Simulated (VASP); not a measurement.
# K in VASP: single point with PBE

Aim: the single point of K with PBE.

All numbers are computed with VASP 6.6.1; they aren't measurements. Logs are shortened: lines on timing, memory, paths and dates and some standing lists are left out, and cuts for length are marked.

### Step 1. The cell of the first run

The cell holds a sublattice, 2 atoms: a = 6.543 Å, b = 6.543 Å, c = 6.543 Å, α = 60.00°, β = 60.00°, γ = 60.00°.

### Step 2. Single point, PBE

File INCAR:

```
SYSTEM = K
PREC = Accurate
ENCUT = 400
EDIFF = 1E-6
ISMEAR = 0
SIGMA = 0.1
LREAL = .FALSE.
LASPH = .TRUE.
NELM = 120
ALGO = Normal
ISIF = 2
LWAVE = .FALSE.
LCHARG = .TRUE.
GGA = PE
LELF = .TRUE.
LVHAR = .TRUE.
NBANDS = 16
GGA_COMPAT = .FALSE.
```

File KPOINTS:

```
regular mesh
0
G
  6 6 6
  0 0 0
```

File POSCAR:

```
K
1.0
    0.0000000000      4.6267460000      4.6267460000
    4.6267460000      0.0000000000      4.6267460000
    4.6267460000      4.6267460000      0.0000000000
K
2
Direct
    0.2500000000      0.2500000000      0.2500000000
    0.7500000000      0.7500000000      0.7500000000
```

Potentials or basis: VASP PAW PBE potentials, release 64 (K_sv).

Launch:

```
$ cat potpaw_PBE.64/K_sv/POTCAR > POTCAR
$ mpirun -np 1 vasp_std > vasp.out
```

OUTCAR:

```text
SYSTEM = K
   PREC = Accurate
   ENCUT = 400
   EDIFF = 1E-6
   ISMEAR = 0
   LREAL = .FALSE.
   LASPH = .TRUE.
   NELM = 120
   ISIF = 2
   GGA = PE

 ion  position               nearest neighbor table
   1  0.250  0.250  0.250-
   2  0.750  0.750  0.750-

  LATTYP: Found a face centered cubic cell.
 ALAT       =     9.2534920000

  Lattice vectors:

 A1 = (   0.0000000000,   4.6267460000,   4.6267460000)
 A2 = (   4.6267460000,   0.0000000000,   4.6267460000)
 A3 = (   4.6267460000,   4.6267460000,   0.0000000000)

Analysis of symmetry for initial positions (statically):
=====================================================================
 Subroutine PRICEL returns following result:

  LATTYP: Found a simple cubic cell.
 ALAT       =     4.6267460000

  Lattice vectors:

 A1 = (  -4.6267460000,   0.0000000000,   0.0000000000)
 A2 = (   0.0000000000,   0.0000000000,   4.6267460000)
 A3 = (   0.0000000000,   4.6267460000,   0.0000000000)

   2 primitive cells build up your supercell.

 Routine SETGRP: Setting up the symmetry group for a
 face centered cubic supercell.

 Subroutine GETGRP returns: Found 48 space group operations
 (whereof 48 operations were pure point group operations)
 out of a pool of 48 trial point group operations.

The static configuration has the point symmetry O_h .

Analysis of symmetry for dynamics (positions and initial velocities):
=====================================================================
 Subroutine PRICEL returns following result:

  LATTYP: Found a simple cubic cell.
 ALAT       =     4.6267460000

  Lattice vectors:

 A1 = (  -4.6267460000,   0.0000000000,   0.0000000000)
 A2 = (   0.0000000000,   0.0000000000,   4.6267460000)
 A3 = (   0.0000000000,   4.6267460000,   0.0000000000)

   2 primitive cells build up your supercell.

 Routine SETGRP: Setting up the symmetry group for a
 face centered cubic supercell.

 Subroutine GETGRP returns: Found 48 space group operations
 (whereof 48 operations were pure point group operations)
 out of a pool of 48 trial point group operations.

The dynamic configuration has the point symmetry O_h .

 Subroutine INISYM returns: Found 48 space group operations
 (whereof 48 operations are pure point group operations),
 and found     2 'primitive' translations

----------------------------------------------------------------------------------------

                                     Primitive cell

  volume of cell :      99.0437

  direct lattice vectors                    reciprocal lattice vectors
    -4.626746000  0.000000000  0.000000000    -0.216134622  0.000000000  0.000000000
     0.000000000  0.000000000  4.626746000     0.000000000  0.000000000  0.216134622
     0.000000000  4.626746000  0.000000000     0.000000000  0.216134622  0.000000000

  length of vectors
     4.626746000  4.626746000  4.626746000     0.216134622  0.216134622  0.216134622

  position of ions in fractional coordinates (direct lattice)
     0.500000000  0.500000000  0.500000000

  ion indices of the primitive-cell ions
   primitive index   ion index
                 1           1

----------------------------------------------------------------------------------------

 KPOINTS: regular mesh

Automatic generation of k-mesh.
 Grid dimensions read from file:
 generate k-points for:    6    6    6

 Generating k-lattice:

  Cartesian coordinates                     Fractional coordinates (reciprocal lattice)
    -0.018011219  0.018011219  0.018011219     0.166666667  0.000000000  0.000000000
     0.018011219 -0.018011219  0.018011219     0.000000000  0.166666667  0.000000000
     0.018011219  0.018011219 -0.018011219     0.000000000  0.000000000  0.166666667

  Length of vectors
     0.031196346  0.031196346  0.031196346

  Shift w.r.t. Gamma in fractional coordinates (k-lattice)
     0.000000000  0.000000000  0.000000000

 Subroutine IBZKPT returns following result:
 ===========================================

 Found     16 irreducible k-points:

 Following reciprocal coordinates:
            Coordinates               Weight
  0.000000  0.000000  0.000000      1.000000
  0.166667  0.000000  0.000000      8.000000
  0.333333  0.000000  0.000000      8.000000
  0.500000  0.000000  0.000000      4.000000
  0.166667  0.166667  0.000000      6.000000
  0.333333  0.166667  0.000000     24.000000
[... 8 lines left out ...]
 -0.333333  0.333333  0.166667     24.000000
 -0.333333  0.500000  0.166667     12.000000
   k-points           NKPTS =     16   k-points in BZ     NKDIM =     16   number of bands    NBANDS=     16
   number of dos      NEDOS =    301   number of ions     NIONS =      2
   total plane-waves  NPLWV = 110592
   dimension x,y,z NGX =    48 NGY =   48 NGZ =   48
   dimension x,y,z NGXF=    96 NGYF=   96 NGZF=   96
   ions per type =               2
   NGX,Y,Z   is equivalent  to a cutoff of  12.20, 12.20, 12.20 a.u.
   NGXF,Y,Z  is equivalent  to a cutoff of  24.39, 24.39, 24.39 a.u.
 SYSTEM =  K
   PREC   = accura    normal or accurate (medium, high low for compatibility)
   ISTART =      0    job   : 0-new  1-cont  2-samecut
   ICHARG =      2    charge: 1-file 2-atom 10-const
   ISPIN  =      1    spin polarized calculation?
   LNONCOLLINEAR =      F non collinear calculations
   LSORBIT =      F    spin-orbit coupling
   LASPH  =      T    aspherical Exc in radial PAW
   ENCUT  =  400.0 eV  29.40 Ry    5.42 a.u.  10.67 10.67 10.67*2*pi/ulx,y,z
   NELM   =    120;   NELMIN=  2; NELMDL= -5     # of ELM steps
   EDIFF  = 0.1E-05   stopping-criterion for ELM
   LREAL  =      F    real-space projection
   EDIFFG = 0.1E-04   stopping-criterion for IOM
   NSW    =      0    number of steps for IOM
   IBRION =     -1    ionic relax: 0-MD 1-quasi-New 2-CG
   NFREE  =      0    steps in history (QN), initial steepest desc. (CG)
   ISIF   =      2    stress and relaxation
   ISYM   =      2    0-nonsym 1-usesym 2-fastsym
   POTIM  = 0.5000    time-step for ionic-motion
   TEBEG  =    0.0;   TEEND  =   0.0 temperature during run
   PSTRESS=    0.0 pullay stress
   NELECT =      18.0000    total number of electrons
   NUPDOWN=      -1.0000    fix difference up-down
   EMIN   =  10.00;   EMAX   =-10.00  energy-range for DOS
   EFERMI =   0.00;   METHOD = LEGACY
   ISMEAR =     0;   SIGMA  =   0.10  broadening in eV -4-tet -1-fermi 0-gaus
   EFERMI_NEDOS =   21; number of points for ismear=-14 and -15
   IALGO  =     38    algorithm
   IMIX   =      4    mixing-type and parameters
     AMIX     =   0.40;   BMIX     =  1.00
     AMIX_MAG =   1.60;   BMIX_MAG =  1.00
  volume/ion in A,a.u.               =      99.04       668.38
  Fermi-wavevector in a.u.,A,eV,Ry     =   0.736004  1.390845  7.370296  0.541701
  Thomas-Fermi vector in A             =   1.829338
   LORBIT       =      0    0 simple, 1 ext, 2 COOP (PROOUT), +10 PAW based schemes
   GGA     = PE    functional components
   LHFCALC =     F    Hartree Fock is set to
   AEXX    =    0.0000 exact exchange contribution
   IVDW    =     0    specifies the selected vdW correction
   LEPSILON=     F    determine dielectric tensor
   LRPA    =     F    only Hartree local field effects (RPA)
 non-spin polarized calculation
 Gauss-broadening in eV      SIGMA  =   0.10
  energy-cutoff  :      400.00
  volume of cell :      198.09
 maximum number of plane-waves:      3647
 NGX is ok and might be reduce to    48
   NGX = 21   NGY = 21   NGZ = 21

 number of electron      17.9999997 magnetization

 Free energy of the ion-electron system (eV)
  ---------------------------------------------------
  ext. energy  EPLUGINS =         0.00000000
  ---------------------------------------------------
  free energy    TOTEN  =        -1.81347223 eV

  energy without entropy =       -1.79463697  energy(sigma->0) =       -1.80405460

 E-fermi :  -0.6361     XC(G=0):  -4.9688

 val. band max:       -0.6424830014   @ k =  -0.3333   0.3333   0.1667
 cond. band min:      -0.5895085404   @ k =   0.5000   0.1667   0.0000
 fundamental gap:      0.0529744610
 Fermi energy:        -0.6360526494

 k-point     1 :       0.0000    0.0000    0.0000
  band No.  band energies     occupation
      1     -33.1054      2.00000
      2     -33.1010      2.00000
      3     -16.5910      2.00000
      4     -16.5910      2.00000
      5     -16.5910      2.00000
      6     -16.5597      2.00000
[... 8 lines left out ...]
     15       2.8924      0.00000
     16       2.8924      0.00000

 k-point     2 :       0.1667    0.0000    0.0000
  band No.  band energies     occupation
      1     -33.1051      2.00000
      2     -33.1012      2.00000
      3     -16.5892      2.00000
      4     -16.5890      2.00000
      5     -16.5890      2.00000
      6     -16.5622      2.00000
[... 8 lines left out ...]
     15       2.5759      0.00000
     16       2.9561      0.00000

 k-point     3 :       0.3333    0.0000    0.0000
  band No.  band energies     occupation
      1     -33.1043      2.00000
      2     -33.1020      2.00000
      3     -16.5841      2.00000
      4     -16.5834      2.00000
      5     -16.5834      2.00000
      6     -16.5685      2.00000
[... 8 lines left out ...]
     15       2.3420      0.00000
     16       3.0534      0.00000

 k-point     4 :       0.5000    0.0000    0.0000
  band No.  band energies     occupation
      1     -33.1032      2.00000
      2     -33.1032      2.00000
      3     -16.5766      2.00000
      4     -16.5766      2.00000
      5     -16.5757      2.00000
      6     -16.5757      2.00000
[... 8 lines left out ...]
     15       2.5058      0.00000
     16       2.5058      0.00000
[... 172 lines left out ...]
 k-point    14 :       0.5000    0.3333    0.1667
  band No.  band energies     occupation
      1     -33.1039      2.00000
      2     -33.1024      2.00000
      3     -16.5953      2.00000
      4     -16.5887      2.00000
      5     -16.5846      2.00000
      6     -16.5671      2.00000
[... 8 lines left out ...]
     15       2.3215      0.00000
     16       3.3138      0.00000

 k-point    15 :      -0.3333    0.3333    0.1667
  band No.  band energies     occupation
      1     -33.1032      2.00000
      2     -33.1032      2.00000
      3     -16.5946      2.00000
      4     -16.5946      2.00000
      5     -16.5759      2.00000
      6     -16.5759      2.00000
[... 8 lines left out ...]
     15       2.8347      0.00000
     16       2.8347      0.00000

 k-point    16 :      -0.3333    0.5000    0.1667
  band No.  band energies     occupation
      1     -33.1035      2.00000
      2     -33.1028      2.00000
      3     -16.5986      2.00000
      4     -16.5964      2.00000
      5     -16.5856      2.00000
      6     -16.5662      2.00000
[... 8 lines left out ...]
     15       2.6590      0.00000
     16       3.0373      0.00000

------------------------ aborting loop because EDIFF is reached ----------------------------------------

  FORCE on cell =-STRESS in cart. coord.  units (eV):
  Direction    XX          YY          ZZ          XY          YZ          ZX
  --------------------------------------------------------------------------------------
  -------------------------------------------------------------------------------------
  Total       -0.4965972     -0.4965972     -0.4965972      0.0000000      0.0000000     -0.0000000
  in kB       -4.0165935     -4.0165935     -4.0165935      0.0000000      0.0000000     -0.0000000
  external PRESSURE =      -4.0165935 kB  Pullay stress =       0.0000000 kB

 VOLUME and BASIS-vectors are now :
 -----------------------------------------------------------------------------
  energy-cutoff  :      400.00
  volume of cell :      198.09
      direct lattice vectors                 reciprocal lattice vectors
     0.000000000  4.626746000  4.626746000    -0.108067311  0.108067311  0.108067311
     4.626746000  0.000000000  4.626746000     0.108067311 -0.108067311  0.108067311
     4.626746000  4.626746000  0.000000000     0.108067311  0.108067311 -0.108067311

 POSITION                                       TOTAL-FORCE (eV/Angst)
 -----------------------------------------------------------------------------------
      2.31337      2.31337      2.31337        -0.000000     -0.000000     -0.000000
      6.94012      6.94012      6.94012         0.000000      0.000000      0.000000
 -----------------------------------------------------------------------------------
    total drift:                               -0.000000     -0.000000      0.000000

  FREE ENERGIE OF THE ION-ELECTRON SYSTEM (eV)
  ---------------------------------------------------
  free  energy   TOTEN  =        -1.8134722334 eV

  energy  without entropy=       -1.7946369722  energy(sigma->0) =       -1.80405460
```

Run time: 41 s. Hardware: 1 thread of AMD EPYC 7R13 (Zen 3), shared host; peak memory 0.27 GiB.

What came out:

- Free energy: -1.8135 eV
- Pressure: -0.4 GPa
- Band gap on the k mesh: zero (bands 9 and 10 overlap by 0.51 eV)

Levels at points of the mesh, in eV from the Fermi level:
| k point | band 5 | band 6 | band 7 | band 8 | band 9 | band 10 | band 11 | band 12 | band 13 | band 14 |
| --- | --- | --- | --- | --- | --- | --- | --- | --- | --- | --- |
| (0.00, 0.00, 0.00) | -15.95 | -15.92 | -15.92 | -15.92 | -1.80 | 2.27 | 2.27 | 2.27 | 2.81 | 2.81 |
| (0.50, 0.00, 0.00) | -15.94 | -15.94 | -15.94 | -15.94 | -0.39 | -0.39 | 2.45 | 2.45 | 2.45 | 2.45 |
| (0.50, 0.50, 0.00) | -15.96 | -15.92 | -15.92 | -15.92 | -0.11 | 0.19 | 1.27 | 1.72 | 1.81 | 1.81 |

The gap in the log of VASP goes by the Fermi energy; the results here count the filled bands.